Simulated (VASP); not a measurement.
# TiAl2 (Cmmm) in VASP: notebook, part 2 of 2

VASP 6.6.1. The steps go on from the part before.

## 4. Single point, PBEsol (strain -0.025 along x and y, +0.000 along z)

File INCAR:

```
SYSTEM = TiAl2
PREC = Accurate ; ENCUT = 520
EDIFF = 1E-6 ; ISMEAR = 0
SIGMA = 0.15 ; LREAL = .False.
LASPH = .True. ; NELM = 100
ALGO = Fast ; ISIF = 2
LWAVE = .False. ; LCHARG = .False.
GGA = PS ; NBANDS = 27
```

File KPOINTS:

```
Automatic mesh
0
Gamma
  14 14 12
  0 0 0
```

File POSCAR:

```
TiAl2
1.0
    1.9015755909     -5.8756197550      0.0000000000
    1.9015755909      5.8756197550      0.0000000000
    0.0000000000      0.0000000000      3.9724249782
Ti Al
2 4
Direct
    0.6562199823      0.3437800177      0.0000000000
    0.3437800177      0.6562199823      0.0000000000
    0.0000000000      0.0000000000      0.0000000000
    0.8270962381      0.1729037619      0.5000000000
    0.1729037619      0.8270962381      0.5000000000
    0.5000000000      0.5000000000      0.5000000000
```

Potentials or basis: VASP PAW PBE potentials, release 64 (Ti_sv, Al).

On the command line:

```sh
$ cat potpaw_PBE.64/Ti_sv/POTCAR potpaw_PBE.64/Al/POTCAR > POTCAR
$ mpirun -np 1 vasp_std > vasp.out
```

OUTCAR:

```text
SYSTEM = TiAl2
   PREC = Accurate
   ENCUT = 520
   EDIFF = 1E-6
   ISMEAR = 0
   LREAL = .False.
   LASPH = .True.
   NELM = 100
   ISIF = 2
   GGA = PS

 ion  position               nearest neighbor table
   1  0.656  0.344  0.000-   3 2.64   3 2.64   6 2.70   6 2.70   5 2.76   5 2.76   5 2.76   5 2.76
                             4 2.82   4 2.82   2 2.91   2 2.91
   2  0.344  0.656  0.000-   3 2.64   3 2.64   6 2.70   6 2.70   4 2.76   4 2.76   4 2.76   4 2.76
                             5 2.82   5 2.82   1 2.91   1 2.91
   3  0.000  0.000  0.000-   1 2.64   2 2.64   1 2.64   2 2.64   6 2.75   6 2.75   6 2.75   6 2.75
                             4 2.84   4 2.84   5 2.84   5 2.84
   4  0.827  0.173  0.500-   5 2.63   5 2.63   2 2.76   2 2.76   2 2.76   2 2.76   6 2.78   6 2.78
                             1 2.82   1 2.82   3 2.84   3 2.84
   5  0.173  0.827  0.500-   4 2.63   4 2.63   1 2.76   1 2.76   1 2.76   1 2.76   6 2.78   6 2.78
                             2 2.82   2 2.82   3 2.84   3 2.84
   6  0.500  0.500  0.500-   1 2.70   2 2.70   1 2.70   2 2.70   3 2.75   3 2.75   3 2.75   3 2.75
                             5 2.78   4 2.78   5 2.78   4 2.78

  LATTYP: Found a base centered orthorhombic cell.
 ALAT       =     3.8031511818
 B/A-ratio  =     3.0898691501
 C/A-ratio  =     1.0445088266

  Lattice vectors:

 A1 = (   1.9015755909,  -5.8756197550,   0.0000000000)
 A2 = (   1.9015755909,   5.8756197550,   0.0000000000)
 A3 = (   0.0000000000,   0.0000000000,   3.9724249782)

Analysis of symmetry for initial positions (statically):
=====================================================================
 Subroutine PRICEL returns:
 Original cell was already a primitive cell.

 Routine SETGRP: Setting up the symmetry group for a
 base centered orthorhombic supercell.

 Subroutine GETGRP returns: Found  8 space group operations
 (whereof  8 operations were pure point group operations)
 out of a pool of  8 trial point group operations.

The static configuration has the point symmetry D_2h.

Analysis of symmetry for dynamics (positions and initial velocities):
=====================================================================
 Subroutine PRICEL returns:
 Original cell was already a primitive cell.

 Routine SETGRP: Setting up the symmetry group for a
 base centered orthorhombic supercell.

 Subroutine GETGRP returns: Found  8 space group operations
 (whereof  8 operations were pure point group operations)
 out of a pool of  8 trial point group operations.

The dynamic configuration has the point symmetry D_2h.

 Subroutine INISYM returns: Found  8 space group operations
 (whereof  8 operations are pure point group operations),
 and found     1 'primitive' translations

----------------------------------------------------------------------------------------

                                     Primitive cell

  volume of cell :      88.7673

  direct lattice vectors                    reciprocal lattice vectors
     1.901575591 -5.875619755  0.000000000     0.262939850 -0.085097406  0.000000000
     1.901575591  5.875619755  0.000000000     0.262939850  0.085097406  0.000000000
     0.000000000  0.000000000  3.972424978     0.000000000  0.000000000  0.251735402

  length of vectors
     6.175669780  6.175669780  3.972424978     0.276367388  0.276367388  0.251735402
[... 50 lines left out ...]
  0.285714  0.000000  0.000000      4.000000
  0.357143 -0.000000  0.000000      4.000000
[... 16 lines left out ...]
  0.214286  0.142857  0.000000      4.000000
  0.285714  0.142857  0.000000      4.000000
 [... further k-points ...]
   k-points           NKPTS =    399   k-points in BZ     NKDIM =    399   number of bands    NBANDS=     27
   number of dos      NEDOS =    301   number of ions     NIONS =      6
   total plane-waves  NPLWV =  69120
   dimension x,y,z NGX =    48 NGY =   48 NGZ =   30
   dimension x,y,z NGXF=    96 NGYF=   96 NGZF=   60
   ions per type =               2   4
   NGX,Y,Z   is equivalent  to a cutoff of  12.92, 12.92, 12.55 a.u.
   NGXF,Y,Z  is equivalent  to a cutoff of  25.84, 25.84, 25.11 a.u.
 SYSTEM =  TiAl2
   PREC   = accura    normal or accurate (medium, high low for compatibility)
   ISTART =      0    job   : 0-new  1-cont  2-samecut
   ICHARG =      2    charge: 1-file 2-atom 10-const
   ISPIN  =      1    spin polarized calculation?
   LNONCOLLINEAR =      F non collinear calculations
   LSORBIT =      F    spin-orbit coupling
   LASPH  =      T    aspherical Exc in radial PAW
   ENCUT  =  520.0 eV  38.22 Ry    6.18 a.u.  11.48 11.48  7.39*2*pi/ulx,y,z
   NELM   =    100;   NELMIN=  2; NELMDL= -5     # of ELM steps
   EDIFF  = 0.1E-05   stopping-criterion for ELM
   LREAL  =      F    real-space projection
   EDIFFG = 0.1E-04   stopping-criterion for IOM
   NSW    =      0    number of steps for IOM
   IBRION =     -1    ionic relax: 0-MD 1-quasi-New 2-CG
   NFREE  =      0    steps in history (QN), initial steepest desc. (CG)
   ISIF   =      2    stress and relaxation
   ISYM   =      2    0-nonsym 1-usesym 2-fastsym
   POTIM  = 0.5000    time-step for ionic-motion
   TEBEG  =    0.0;   TEEND  =   0.0 temperature during run
   PSTRESS=    0.0 pullay stress
   NELECT =      36.0000    total number of electrons
   NUPDOWN=      -1.0000    fix difference up-down
   EMIN   =  10.00;   EMAX   =-10.00  energy-range for DOS
   EFERMI =   0.00;   METHOD = LEGACY
   ISMEAR =     0;   SIGMA  =   0.15  broadening in eV -4-tet -1-fermi 0-gaus
   EFERMI_NEDOS =   21; number of points for ismear=-14 and -15
   IALGO  =     68    algorithm
   IMIX   =      4    mixing-type and parameters
     AMIX     =   0.40;   BMIX     =  1.00
     AMIX_MAG =   1.60;   BMIX_MAG =  1.00
  volume/ion in A,a.u.               =      14.79        99.84
  Fermi-wavevector in a.u.,A,eV,Ry     =   1.211782  2.289937 19.979023  1.468417
  Thomas-Fermi vector in A             =   2.347287
   LORBIT       =      0    0 simple, 1 ext, 2 COOP (PROOUT), +10 PAW based schemes
   GGA     = PS    functional components
   LHFCALC =     F    Hartree Fock is set to
   AEXX    =    0.0000 exact exchange contribution
   IVDW    =     0    specifies the selected vdW correction
   LEPSILON=     F    determine dielectric tensor
   LRPA    =     F    only Hartree local field effects (RPA)
 non-spin polarized calculation
 RMM-DIIS sequential band-by-band and
 Gauss-broadening in eV      SIGMA  =   0.15
  energy-cutoff  :      520.00
  volume of cell :       88.77
 maximum number of plane-waves:      2413
 NGX is ok and might be reduce to    48

 number of electron      35.9999995 magnetization

 Free energy of the ion-electron system (eV)
  ---------------------------------------------------
  ext. energy  EPLUGINS =         0.00000000
  ---------------------------------------------------
  free energy    TOTEN  =       -35.54420237 eV

  energy without entropy =      -35.51628619  energy(sigma->0) =      -35.53024428

 E-fermi :   9.2060     XC(G=0): -11.2475

 val. band max:        9.2041930027   @ k =   0.4286   0.3571   0.0000
 cond. band min:       9.2073332668   @ k =  -0.2857   0.1429   0.4167
 fundamental gap:      0.0031402641
 Fermi energy:         9.2060022620

 k-point     1 :       0.0000    0.0000    0.0000
  band No.  band energies     occupation
      1     -47.1076      2.00000
      2     -47.0651      2.00000
      3     -23.6002      2.00000
      4     -23.5577      2.00000
      5     -23.5547      2.00000
      6     -23.5222      2.00000
[... 709 lines left out ...]
     26      12.9327      0.00000
     27      13.1996      0.00000

 [... further k-points ...]

------------------------ aborting loop because EDIFF is reached ----------------------------------------

  FORCE on cell =-STRESS in cart. coord.  units (eV):
  Direction    XX          YY          ZZ          XY          YZ          ZX
  --------------------------------------------------------------------------------------
  -------------------------------------------------------------------------------------
  Total        4.4433071      4.5851575      2.1276661      0.0000000      0.0000000      0.0000000
  in kB       80.1980731     82.7583580     38.4026400      0.0000000      0.0000000      0.0000000
  external PRESSURE =      67.1196904 kB  Pullay stress =       0.0000000 kB

 VOLUME and BASIS-vectors are now :
 -----------------------------------------------------------------------------
  energy-cutoff  :      520.00
  volume of cell :       88.77
      direct lattice vectors                 reciprocal lattice vectors
     1.901575591 -5.875619755  0.000000000     0.262939850 -0.085097406  0.000000000
     1.901575591  5.875619755  0.000000000     0.262939850  0.085097406  0.000000000
     0.000000000  0.000000000  3.972424978     0.000000000  0.000000000  0.251735402

 POSITION                                       TOTAL-FORCE (eV/Angst)
 -----------------------------------------------------------------------------------
      1.90158     -1.83578      0.00000         0.000000     -0.150117      0.000000
      1.90158      1.83578      0.00000         0.000000      0.150117     -0.000000
      0.00000      0.00000      0.00000         0.000000      0.000000      0.000000
      1.90158     -3.84379      1.98621         0.000000     -0.105858      0.000000
      1.90158      3.84379      1.98621         0.000000      0.105858      0.000000
      1.90158      0.00000      1.98621        -0.000000      0.000000      0.000000
 -----------------------------------------------------------------------------------
    total drift:                                0.000000     -0.000000      0.000000

  FREE ENERGIE OF THE ION-ELECTRON SYSTEM (eV)
  ---------------------------------------------------
  free  energy   TOTEN  =       -35.5442023685 eV

  energy  without entropy=      -35.5162861911  energy(sigma->0) =      -35.53024428
```

OSZICAR:

```text
N       E                     dE             d eps       ncg     rms          rms(c)
DAV:   1     0.335339835420E+03    0.33534E+03   -0.16520E+04 21650   0.135E+03
DAV:   2    -0.295713453580E+00   -0.33564E+03   -0.32667E+03 21674   0.404E+02
DAV:   3    -0.358727892126E+02   -0.35577E+02   -0.34864E+02 37369   0.111E+02
[... 23 lines left out ...]
RMM:  27    -0.355441981198E+02   -0.16696E-05   -0.31303E-05 28632   0.194E-02    0.159E-02
RMM:  28    -0.355441993052E+02   -0.11854E-05   -0.27900E-05 31908   0.210E-02    0.535E-03
RMM:  29    -0.355442004520E+02   -0.11468E-05   -0.17555E-05 26993   0.166E-02    0.231E-04
RMM:  30    -0.355442015484E+02   -0.10964E-05   -0.13660E-05 24568   0.135E-02    0.150E-03
RMM:  31    -0.355442023685E+02   -0.82008E-06   -0.98687E-06 22575   0.108E-02
   1 F= -.35544202E+02 E0= -.35530244E+02  d E =-.279162E-01
```

Run time: 27 min. Hardware: 1 thread of Intel Xeon 6975P-C (Granite Rapids), shared host; peak memory 0.85 GiB.

What came out:

| Item | Value |
| --- | --- |
| Free energy | -35.5442 eV |
| Pressure | 6.7 GPa |
| Largest force | 0.150 eV/Å |
| Band gap on the k mesh | zero (bands 18 and 19 overlap by 1.57 eV) |

Forces on the atoms (eV/Å):
```
Ti   0.000 -0.150  0.000
Ti   0.000  0.150  0.000
Al   0.000  0.000  0.000
Al   0.000 -0.106  0.000
Al   0.000  0.106  0.000
Al   0.000  0.000  0.000
```

Caveat: the cell differs from its parent crystal (strain -0.025 along x and y, +0.000 along z); the cell stands under pressure; the PAW data sets were made with another functional, which shifts forces and pressure a little.

## 5. Single point, PBEsol (strain -0.025 along x and y, +0.050 along z)

INCAR is that of step 4.

KPOINTS is that of step 4.

POSCAR, as its differences from that of step 4:

```diff
@@ -4,3 +4,3 @@
     1.9015755909      5.8756197550      0.0000000000
-    0.0000000000      0.0000000000      3.9724249782
+    0.0000000000      0.0000000000      4.1710462271
 Ti Al
```

On the command line:

```sh
$ cat potpaw_PBE.64/Ti_sv/POTCAR potpaw_PBE.64/Al/POTCAR > POTCAR
$ mpirun -np 1 vasp_std > vasp.out
```

Run time: 30 min. Hardware: 1 thread of Intel Xeon 6975P-C (Granite Rapids), shared host; peak memory 0.89 GiB.

Results (log left out):

```
Free energy            : -35.5046 eV
Pressure               : 0.8 GPa
Largest force          : 0.299 eV/Å
Band gap on the k mesh : zero (bands 18 and 19 overlap by 1.19 eV)
```

Forces in eV/Å, atoms in the order of the input:
```
Ti   0.000 -0.299  0.000
Ti   0.000  0.299  0.000
Al   0.000  0.000  0.000
Al   0.000 -0.092  0.000
Al   0.000  0.092  0.000
Al   0.000  0.000  0.000
```

Stress tensor (GPa, compression positive):
```
 4.16  0.00  0.00
 0.00  4.70  0.00
 0.00  0.00 -6.32
```

Levels at points of the mesh, in eV from the Fermi level:
```tsv
k point	band 15	band 16	band 17	band 18	band 19	band 20	band 21	band 22
(0.00, 0.00, 0.00)	-1.27	-1.18	-0.37	-0.34	0.34	0.38	1.02	1.04
(0.50, 0.00, 0.00)	-1.78	-1.57	-0.99	-0.60	0.76	0.78	1.38	1.65
(0.50, 0.50, 0.00)	-1.50	-1.14	-1.10	-0.31	0.17	0.88	1.24	1.34
(0.00, 0.00, 0.50)	-1.33	-0.59	-0.07	0.07	0.38	0.90	1.02	1.44
(0.50, 0.00, 0.50)	-2.34	-1.74	-1.37	-1.04	-0.52	0.89	0.95	1.51
(0.50, 0.50, 0.50)	-1.78	-0.84	0.35	0.54	0.92	1.12	1.50	1.86
```

Caveat: the cell differs from its parent crystal (strain -0.025 along x and y, +0.050 along z); the stress differs along the axes, from -6 to 5 GPa; the PAW data sets were made with another functional, which shifts forces and pressure a little.

## 6. Single point, PBEsol (strain -0.050 along x and y, -0.025 along z)

File INCAR:

```
PREC = Accurate
ENCUT = 520
EDIFF = 1E-6
ISMEAR = 0
SIGMA = 0.15
LREAL = False
LASPH = True
NELM = 80
ALGO = Fast
ISIF = 2
LWAVE = False
LCHARG = True
GGA = PS
LELF = True
LVHAR = True
NBANDS = 27
```

File KPOINTS:

```
Automatic mesh
0
Gamma
  14 14 12
```

POSCAR, as its differences from that of step 5:

```diff
@@ -2,5 +2,5 @@
 1.0
-    1.9015755909     -5.8756197550      0.0000000000
-    1.9015755909      5.8756197550      0.0000000000
-    0.0000000000      0.0000000000      4.1710462271
+    1.8528172424     -5.7249628382      0.0000000000
+    1.8528172424      5.7249628382      0.0000000000
+    0.0000000000      0.0000000000      3.8731143537
 Ti Al
```

Potentials or basis: VASP PAW PBE potentials, release 64 (Ti_sv, Al).

On the command line:

```sh
$ cat potpaw_PBE.64/Ti_sv/POTCAR potpaw_PBE.64/Al/POTCAR > POTCAR
$ mpirun -np 1 vasp_std > vasp.out
```

It took 23 min on 1 thread of Intel Xeon 6975P-C (Granite Rapids), shared host; peak memory 0.81 GiB.

It converged, with:

```yaml
Free_energy: -35.0207 eV
Pressure: 19.3 GPa
Largest_force: 0.247 eV/Å
Band_gap_on_the_k_mesh: zero (bands 18 and 19 overlap by 1.67 eV)
```

Forces in eV/Å, atoms in the order of the input:
```
Ti   0.000 -0.247  0.000
Ti   0.000  0.247  0.000
Al   0.000  0.000  0.000
Al   0.000 -0.232  0.000
Al   0.000  0.232  0.000
Al   0.000  0.000  0.000
```

Stress tensor (GPa, compression positive):
```
20.96  0.00  0.00
 0.00 21.41  0.00
 0.00  0.00 15.58
```

Levels at points of the mesh, in eV from the Fermi level:
| k point | band 15 | band 16 | band 17 | band 18 | band 19 | band 20 | band 21 | band 22 |
| --- | --- | --- | --- | --- | --- | --- | --- | --- |
| (0.00, 0.00, 0.00) | -1.57 | -0.91 | -0.57 | -0.51 | 0.36 | 0.56 | 1.10 | 1.12 |
| (0.50, 0.00, 0.00) | -1.97 | -1.59 | -1.13 | -0.41 | 0.87 | 1.21 | 1.63 | 1.80 |
| (0.50, 0.50, 0.00) | -1.81 | -1.24 | -0.91 | -0.40 | 0.17 | 1.28 | 1.38 | 1.50 |
| (0.00, 0.00, 0.50) | -1.67 | -0.87 | -0.11 | 0.07 | 0.68 | 1.08 | 1.33 | 1.51 |
| (0.50, 0.00, 0.50) | -2.45 | -1.80 | -1.60 | -1.23 | -0.56 | 1.32 | 1.39 | 1.60 |
| (0.50, 0.50, 0.50) | -2.14 | -0.95 | 0.17 | 0.95 | 1.07 | 1.61 | 1.64 | 1.87 |

Caveat: the cell differs from its parent crystal (strain -0.050 along x and y, -0.025 along z); the stress differs along the axes, from 16 to 21 GPa; the PAW data sets were made with another functional, which shifts forces and pressure a little.

## 7. Overview

| cell | gap on the mesh (eV) | pressure (GPa) | largest force (eV/Å) |
| --- | --- | --- | --- |
| a = 6.017, b = 6.017, c = 4.171 Å, angles 90.0, 90.0, 144.1°, 6 atoms | none | 8.0 | 0.52 |
| a = 6.334, b = 6.334, c = 3.774 Å, angles 90.0, 90.0, 144.1°, 6 atoms | none | 6.6 | 0.07 |
| a = 6.176, b = 6.176, c = 3.972 Å, angles 90.0, 90.0, 144.1°, 6 atoms | none | 6.7 | 0.15 |
| a = 6.176, b = 6.176, c = 4.171 Å, angles 90.0, 90.0, 144.1°, 6 atoms | none | 0.8 | 0.30 |
| a = 6.017, b = 6.017, c = 3.873 Å, angles 90.0, 90.0, 144.1°, 6 atoms | none | 19.3 | 0.25 |

Alike in all rows: task single point; level PBEsol; potentials or basis VASP PAW PBE potentials, release 64 (Ti_sv, Al); no spin polarisation; k mesh 14 × 14 × 12; cutoff (eV) 520; smearing gaussian 0.15 eV.

Caveats: the PAW data sets were made with another functional, which shifts forces and pressure a little; the stress differs along the axes, from -3 to 14 GPa (at least some runs); the stress differs along the axes, from 4 to 11 GPa (at least some runs); the cell stands under pressure (at least some runs); the stress differs along the axes, from -6 to 5 GPa (at least some runs); the stress differs along the axes, from 16 to 21 GPa (at least some runs).

Total energies depend on the potentials used, so only differences within one code and one set of settings carry meaning.
